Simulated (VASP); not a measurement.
# Fe (P6_3/mmc) in VASP: notebook

The runs below take Fe through single point, with PBEsol.

Program: VASP 6.6.1. These are calculated values, not measurements. Logs are shortened: lines on timing, memory, paths and dates and some standing lists are left out, and cuts for length are marked.

## Step 1: The cell of the first run

Symmetry: P6_3/mmc, No. 194, hexagonal system. The conventional cell has a = 2.426 Å, b = 2.426 Å, c = 3.829 Å, α = 90.00°, β = 90.00°, γ = 120.00°. Fe (site symmetry -6m2) has 12 Fe at 2.37 to 2.43 Å within 3.1 Å.

This isn't the form of Fe at room conditions, which is bcc.

## Step 2: Single point, PBEsol (9.76 Å³/atom)

INCAR

```
SYSTEM = Fe
ALGO     = Normal         ! electronic algorithm
EDIFF    = 1E-7           ! SCF threshold, eV
ENCUT    = 520            ! plane-wave cutoff, eV
GGA      = PS             ! functional
ISIF     = 2              ! what is computed and relaxed
ISMEAR   = -1             ! smearing method
LASPH    = .True.         ! aspherical terms in the spheres
LCHARG   = .True.         ! write CHGCAR
LELF     = .True.         ! ELF
LREAL    = .False.        ! projectors in reciprocal space
LVHAR    = .True.       
LWAVE    = .False.        ! write WAVECAR
NBANDS   = 15             ! bands
NELM     = 80             ! most SCF steps
PREC     = Accurate       ! precision mode
SIGMA    = 0.08           ! smearing width, eV
```

KPOINTS

```
k-points
0
Gamma
  17 17 10
  0 0 0
```

POSCAR

```
Fe
1.0
    2.4260165292      0.0000000000      0.0000000000
   -1.2130082646      2.1009919443      0.0000000000
    0.0000000000      0.0000000000      3.8290850949
Fe
2
Direct
    0.3333333333      0.6666666667      0.2500000000
    0.6666666667      0.3333333333      0.7500000000
```

Potentials or basis: VASP PAW PBE potentials, release 64 (Fe).

Started as:

```bash
$ cat potpaw_PBE.64/Fe/POTCAR > POTCAR
$ mpirun -np 1 vasp_std > vasp.out
```

OUTCAR:

```text
SYSTEM = Fe
   EDIFF = 1E-7
   ENCUT = 520
   GGA = PS
   ISIF = 2
   ISMEAR = -1
   LASPH = .True.
   LREAL = .False.
   NELM = 80
   PREC = Accurate

 ion  position               nearest neighbor table
   1  0.333  0.667  0.250-   2 2.37   2 2.37   2 2.37   2 2.37   2 2.37   2 2.37
   2  0.667  0.333  0.750-   1 2.37   1 2.37   1 2.37   1 2.37   1 2.37   1 2.37

  LATTYP: Found a hexagonal cell.
 ALAT       =     2.4260165292
 C/A-ratio  =     1.5783425417

  Lattice vectors:

 A1 = (   2.4260165292,   0.0000000000,   0.0000000000)
 A2 = (  -1.2130082646,   2.1009919443,   0.0000000000)
 A3 = (   0.0000000000,   0.0000000000,   3.8290850949)

Analysis of symmetry for initial positions (statically):
=====================================================================
 Subroutine PRICEL returns:
 Original cell was already a primitive cell.

 Routine SETGRP: Setting up the symmetry group for a
 hexagonal supercell.

 Subroutine GETGRP returns: Found 24 space group operations
 (whereof 12 operations were pure point group operations)
 out of a pool of 24 trial point group operations.

The static configuration has the point symmetry D_3d.
 The point group associated with its full space group is D_6h.

Analysis of symmetry for dynamics (positions and initial velocities):
=====================================================================
 Subroutine PRICEL returns:
 Original cell was already a primitive cell.

 Routine SETGRP: Setting up the symmetry group for a
 hexagonal supercell.

 Subroutine GETGRP returns: Found 24 space group operations
 (whereof 12 operations were pure point group operations)
 out of a pool of 24 trial point group operations.

The dynamic configuration has the point symmetry D_3d.
 The point group associated with its full space group is D_6h.

 Subroutine INISYM returns: Found 24 space group operations
 (whereof 12 operations are pure point group operations),
 and found     1 'primitive' translations

----------------------------------------------------------------------------------------

                                     Primitive cell

  volume of cell :      19.5170

  direct lattice vectors                    reciprocal lattice vectors
     2.426016529  0.000000000  0.000000000     0.412198346  0.237982826  0.000000000
    -1.213008265  2.100991944  0.000000000     0.000000000  0.475965652  0.000000000
     0.000000000  0.000000000  3.829085095     0.000000000  0.000000000  0.261158991

  length of vectors
     2.426016529  2.426016529  3.829085095     0.475965652  0.475965652  0.261158991

  position of ions in fractional coordinates (direct lattice)
     0.333333333  0.666666667  0.250000000
     0.666666667  0.333333333  0.750000000

  ion indices of the primitive-cell ions
   primitive index   ion index
                 1           1
                 2           2

----------------------------------------------------------------------------------------

 KPOINTS: k-points

Automatic generation of k-mesh.
 Grid dimensions read from file:
 generate k-points for:   17   17   10

 Generating k-lattice:

  Cartesian coordinates                     Fractional coordinates (reciprocal lattice)
     0.024246962  0.013998990  0.000000000     0.058823529  0.000000000  0.000000000
     0.000000000  0.027997980  0.000000000     0.000000000  0.058823529  0.000000000
     0.000000000  0.000000000  0.026115899     0.000000000  0.000000000  0.100000000

  Length of vectors
     0.027997980  0.027997980  0.026115899

  Shift w.r.t. Gamma in fractional coordinates (k-lattice)
     0.000000000  0.000000000  0.000000000

 Subroutine IBZKPT returns following result:
 ===========================================

 Found    198 irreducible k-points:

 Following reciprocal coordinates:
            Coordinates               Weight
  0.000000  0.000000  0.000000      1.000000
  0.058824 -0.000000  0.000000      6.000000
  0.117647 -0.000000  0.000000      6.000000
  0.176471  0.000000  0.000000      6.000000
  0.235294 -0.000000  0.000000      6.000000
  0.294118 -0.000000  0.000000      6.000000
[... 16 lines left out ...]
  0.411765  0.117647  0.000000     12.000000
  0.176471  0.176471  0.000000      6.000000
 [... further k-points ...]
   k-points           NKPTS =    198   k-points in BZ     NKDIM =    198   number of bands    NBANDS=     15
   number of dos      NEDOS =    301   number of ions     NIONS =      2
   total plane-waves  NPLWV =   9072
   dimension x,y,z NGX =    18 NGY =   18 NGZ =   28
   dimension x,y,z NGXF=    36 NGYF=   36 NGZF=   56
   ions per type =               2
   NGX,Y,Z   is equivalent  to a cutoff of  12.33, 12.33, 12.16 a.u.
   NGXF,Y,Z  is equivalent  to a cutoff of  24.67, 24.67, 24.31 a.u.
 SYSTEM =  Fe
   PREC   = accura    normal or accurate (medium, high low for compatibility)
   ISTART =      0    job   : 0-new  1-cont  2-samecut
   ICHARG =      2    charge: 1-file 2-atom 10-const
   ISPIN  =      1    spin polarized calculation?
   LNONCOLLINEAR =      F non collinear calculations
   LSORBIT =      F    spin-orbit coupling
   LASPH  =      T    aspherical Exc in radial PAW
   ENCUT  =  520.0 eV  38.22 Ry    6.18 a.u.   4.51  4.51  7.12*2*pi/ulx,y,z
   NELM   =     80;   NELMIN=  2; NELMDL= -5     # of ELM steps
   EDIFF  = 0.1E-06   stopping-criterion for ELM
   LREAL  =      F    real-space projection
   EDIFFG = 0.1E-05   stopping-criterion for IOM
   NSW    =      0    number of steps for IOM
   IBRION =     -1    ionic relax: 0-MD 1-quasi-New 2-CG
   NFREE  =      0    steps in history (QN), initial steepest desc. (CG)
   ISIF   =      2    stress and relaxation
   ISYM   =      2    0-nonsym 1-usesym 2-fastsym
   POTIM  = 0.5000    time-step for ionic-motion
   TEBEG  =    0.0;   TEEND  =   0.0 temperature during run
   PSTRESS=    0.0 pullay stress
   NELECT =      16.0000    total number of electrons
   NUPDOWN=      -1.0000    fix difference up-down
   EMIN   =  10.00;   EMAX   =-10.00  energy-range for DOS
   EFERMI =   0.00;   METHOD = LEGACY
   ISMEAR =    -1;   SIGMA  =   0.08  broadening in eV -4-tet -1-fermi 0-gaus
   EFERMI_NEDOS =   21; number of points for ismear=-14 and -15
   IALGO  =     38    algorithm
   IMIX   =      4    mixing-type and parameters
     AMIX     =   0.40;   BMIX     =  1.00
     AMIX_MAG =   1.60;   BMIX_MAG =  1.00
  volume/ion in A,a.u.               =       9.76        65.85
  Fermi-wavevector in a.u.,A,eV,Ry     =   1.532182  2.895405 31.940800  2.347583
  Thomas-Fermi vector in A             =   2.639424
   LORBIT       =      0    0 simple, 1 ext, 2 COOP (PROOUT), +10 PAW based schemes
   GGA     = PS    functional components
   LHFCALC =     F    Hartree Fock is set to
   AEXX    =    0.0000 exact exchange contribution
   IVDW    =     0    specifies the selected vdW correction
   LEPSILON=     F    determine dielectric tensor
   LRPA    =     F    only Hartree local field effects (RPA)
 non-spin polarized calculation
  energy-cutoff  :      520.00
  volume of cell :       19.52
 maximum number of plane-waves:       543
 NGX is ok and might be reduce to    18
   NGX =  9   NGY =  9   NGZ = 15

 number of electron      15.9999997 magnetization

 Free energy of the ion-electron system (eV)
  ---------------------------------------------------
  ext. energy  EPLUGINS =         0.00000000
  ---------------------------------------------------
  free energy    TOTEN  =       -17.89537233 eV

  energy without entropy =      -17.84290767  energy(sigma->0) =      -17.86914000

 E-fermi :   7.2481     XC(G=0): -14.2075

 val. band max:        7.2464324368   @ k =   0.2941  -0.0000   0.2000
 cond. band min:       7.2549177933   @ k =   0.2941  -0.0000   0.1000
 fundamental gap:      0.0084853565
 Fermi energy:         7.2481418103

 k-point     1 :       0.0000    0.0000    0.0000
  band No.  band energies     occupation
      1      -1.9675      2.00000
      2       2.0191      2.00000
      3       5.4754      2.00000
      4       5.4754      2.00000
      5       5.6259      2.00000
      6       5.9792      2.00000
      7       5.9792      2.00000
      8       6.3378      1.99998
      9       6.3378      1.99998
     10       7.7909      0.00226
     11       8.0095      0.00015
     12       8.0095      0.00015
     13      16.4679      0.00000
     14      29.4619      0.00000
     15      33.2705      0.00000

 k-point     2 :       0.0588   -0.0000    0.0000
  band No.  band energies     occupation
      1      -1.8340      2.00000
      2       2.1072      2.00000
      3       5.2810      2.00000
      4       5.5527      2.00000
      5       5.7892      2.00000
      6       5.9402      2.00000
      7       6.0468      2.00000
      8       6.2411      1.99999
      9       6.2837      1.99999
     10       6.9228      1.96630
     11       8.0361      0.00011
     12       9.0473      0.00000
     13      16.4728      0.00000
     14      28.9905      0.00000
     15      31.7639      0.00000

 k-point     3 :       0.1176   -0.0000    0.0000
  band No.  band energies     occupation
      1      -1.4420      2.00000
      2       2.3504      2.00000
      3       4.9854      2.00000
      4       5.7090      2.00000
      5       5.7785      2.00000
      6       5.8076      2.00000
      7       6.0460      2.00000
      8       6.1385      2.00000
      9       6.2433      1.99999
     10       6.4329      1.99992
     11       8.1029      0.00005
     12      10.2924      0.00000
     13      16.4917      0.00000
     14      27.2553      0.00000
     15      30.5561      0.00000
[... 343 lines left out ...]
 k-point    23 :       0.4118    0.1176    0.0000
  band No.  band energies     occupation
      1       2.6525      2.00000
      2       2.7984      2.00000
      3       2.8783      2.00000
      4       4.6873      2.00000
      5       5.0763      2.00000
      6       5.5621      2.00000
      7       6.1447      2.00000
      8       8.0611      0.00008
      9       8.1867      0.00002
     10       8.3215      0.00000
     11      10.3328      0.00000
     12      12.9564      0.00000
     13      19.1988      0.00000
     14      19.8456      0.00000
     15      20.7963      0.00000

 k-point    24 :       0.1765    0.1765    0.0000
  band No.  band energies     occupation
      1       1.1266      2.00000
      2       3.3603      2.00000
      3       3.7032      2.00000
      4       3.8873      2.00000
      5       5.2245      2.00000
      6       5.6440      2.00000
      7       6.0594      2.00000
      8       6.7490      1.99610
      9       7.3617      0.38933
     10       7.9229      0.00043
     11       8.2401      0.00001
     12      14.8661      0.00000
     13      16.8634      0.00000
     14      21.0545      0.00000
     15      21.8710      0.00000

 [... further k-points ...]

------------------------ aborting loop because EDIFF is reached ----------------------------------------

  FORCE on cell =-STRESS in cart. coord.  units (eV):
  Direction    XX          YY          ZZ          XY          YZ          ZX
  --------------------------------------------------------------------------------------
  -------------------------------------------------------------------------------------
  Total        0.1611987      0.1611987      0.2703941      0.0000000      0.0000000      0.0000000
  in kB       13.2330171     13.2330171     22.1970157      0.0000000      0.0000000      0.0000000
  external PRESSURE =      16.2210167 kB  Pullay stress =       0.0000000 kB

 VOLUME and BASIS-vectors are now :
 -----------------------------------------------------------------------------
  energy-cutoff  :      520.00
  volume of cell :       19.52
      direct lattice vectors                 reciprocal lattice vectors
     2.426016529  0.000000000  0.000000000     0.412198346  0.237982826  0.000000000
    -1.213008265  2.100991944  0.000000000     0.000000000  0.475965652  0.000000000
     0.000000000  0.000000000  3.829085095     0.000000000  0.000000000  0.261158991

 POSITION                                       TOTAL-FORCE (eV/Angst)
 -----------------------------------------------------------------------------------
     -0.00000      1.40066      0.95727         0.000000      0.000000      0.000000
      1.21301      0.70033      2.87181        -0.000000      0.000000      0.000000
 -----------------------------------------------------------------------------------
    total drift:                                0.000000     -0.000000     -0.000000

  FREE ENERGIE OF THE ION-ELECTRON SYSTEM (eV)
  ---------------------------------------------------
  free  energy   TOTEN  =       -17.8953723286 eV

  energy  without entropy=      -17.8429076743  energy(sigma->0) =      -17.86914000
```

Run time: 1.7 min. Hardware: 1 thread of Intel Xeon 8259CL, shared host; peak memory 0.16 GiB.

What came out:

* Free energy: -17.8954 eV
* Pressure: 1.6 GPa
* Band gap on the k mesh: zero (bands 8 and 9 overlap by 1.95 eV)

Stress tensor (GPa, compression positive):
```
1.32 0.00 0.00
0.00 1.32 0.00
0.00 0.00 2.22
```

Levels at points of the mesh, in eV from the Fermi level:
```
           k point  band 6  band 7  band 8  band 9  band 10  band 11
(0.00, 0.00, 0.00)   -1.27   -1.27   -0.91   -0.91     0.54     0.76
(0.00, 0.00, 0.50)   -1.90   -1.90   -1.90    0.35     0.35     0.35
```

Caveat: the PAW data sets were made with another functional, which shifts forces and pressure a little; the run has no spin polarisation.

(Part 1 of 2 ends here.)
